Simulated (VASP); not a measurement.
Here is a VASP 6.6.1 calculation.

File INCAR:

```
PREC = Accurate
ENCUT = 840
EDIFF = 1E-6
ISMEAR = 0
SIGMA = 0.05
LREAL = False
LASPH = True
NELM = 120
ALGO = Normal
ISIF = 2
LWAVE = False
LCHARG = False
GGA = CA
NBANDS = 24
GGA_COMPAT = False
```

KPOINTS

```
regular mesh
0
Gamma
  6 6 6
```

Contents of POSCAR:

```
MgO
1.0
    3.4863778627      0.0000000000      0.0000000000
   -1.7431889314      3.0192917963      0.0000000000
    0.0000000000      0.0000000000      4.1780412200
Mg O
2 2
Direct
    0.6946594926      0.3538255042      0.7500000000
    0.3613261593      0.6871588375      0.2500000000
    0.6666666667      0.3333333333      0.2500000000
    0.3333333333      0.6666666667      0.7500000000
```

Potentials or basis: VASP PAW LDA potentials, release 64 (Mg_sv, O).

Command:

```sh
$ cat potpaw_LDA.64/Mg_sv/POTCAR potpaw_LDA.64/O/POTCAR > POTCAR
$ mpirun -np 1 vasp_std > vasp.out
```

Question: Estimate the pressure.

Answer: -2.9 GPa.

Question: Predict the band gap on the k mesh.

Answer: 3.33 eV.

Question: Estimate the largest force.

Answer: 0.849 eV/Å.

Stress tensor (GPa, compression positive):
```
-2.40  0.42  0.00
 0.42 -2.42  0.00
 0.00  0.00 -3.83
```

Caveat: the cell differs from its parent crystal (all Mg atoms moved +0.087 Å, as atom 1 along Cartesian [1 1 0]).

Timing: the LDA single point behind this (4 atoms in its input) needed 1.9 min of wall time on one MPI rank of AMD EPYC 7R13 (Zen 3). The host was shared with other jobs.
